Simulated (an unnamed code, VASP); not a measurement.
**MgO in VASP and in the unnamed code**

The input INCAR:

```
  PREC = Accurate
  ENCUT = 840
  EDIFF = 1E-6
  ISMEAR = -1
  SIGMA = 0.05
  LREAL = F
  LASPH = T
  NELM = 120
  ALGO = Normal
  ISIF = 2
  LWAVE = F
  LCHARG = T
  GGA = PE
  LELF = T
  LVHAR = T
  NBANDS = 15
  GGA_COMPAT = F
```

The input KPOINTS:

```
regular mesh
0
Gamma
  9 9 9
```

Contents of POSCAR:

```
MgO
1.0
    0.0000000000      2.1544500000      2.1544500000
    2.1544500000      0.0000000000      2.1544500000
    2.1544500000      2.1544500000      0.0000000000
Mg O
1 1
Direct
    0.0000000000      0.0000000000      0.0000000000
    0.5000000000      0.5000000000      0.5000000000
```

Input for the unnamed code:

```yaml
crystal:
  lattice:
    - [0.0, 2.15445, 2.15445]
    - [2.15445, 0.0, 2.15445]
    - [2.15445, 2.15445, 0.0]
  atoms:
    - { symbol: Mg, position: [0.0, 0.0, 0.0] }
    - { symbol: O, position: [0.5, 0.5, 0.5] }
hamiltonian:
  xc: pbe
  pseudopotentials: { kind: paw }
basis:
  ecutwfc: 420
kpoints:
  mp_grid: { grid: [9, 9, 9] }
scf:
  occupations: { method: fermi_dirac, width: 0.05 }
  lower_state_search: "off"
  algorithm: density_mixing
  max_iter: 50
  mixing: { algorithm: broyden, beta: 0.3, preconditioner: kerker }
output:
  forces: true
  stress: true
```

Alike in both runs: task single point; functional PBE; k mesh 9 × 9 × 9; occupations fermi-dirac, width 0.05 eV; no spin polarisation.

|  | VASP | unnamed code |
| --- | --- | --- |
| version | VASP 6.6.1 | unnamed code |
| potentials or method | VASP PAW PBE potentials, release 64 (Mg_sv, O) | PAW, plane waves, scalar-relativistic |
| plane-wave cutoff (eV) | 840 | 420 |
| valence electrons in the cell | 16 | 16 |

```csv
,VASP,unnamed code,unnamed code less VASP
pressure (GPa),-5.3,-5.3,+0.01
```

Time and hardware:

|  | VASP | unnamed code |
| --- | --- | --- |
| wall time | not given | 0.37 s |
| run on | 1 core | 2 threads |
| processor | Intel Xeon Platinum 8375C (Ice Lake) | Arm Neoverse V2 |
| launch command | `mpirun -np 1 vasp_std > vasp.out` | `dft run input.yaml --threads 2 --pin off --max-ram 5120MiB --backend cpu --events-out ev --progress --plain --runs-dir out` |

Each time is that of a single run on a host shared with other jobs, which can slow it. A run may also have computed things that aren't shown. The unnamed code was a development build.
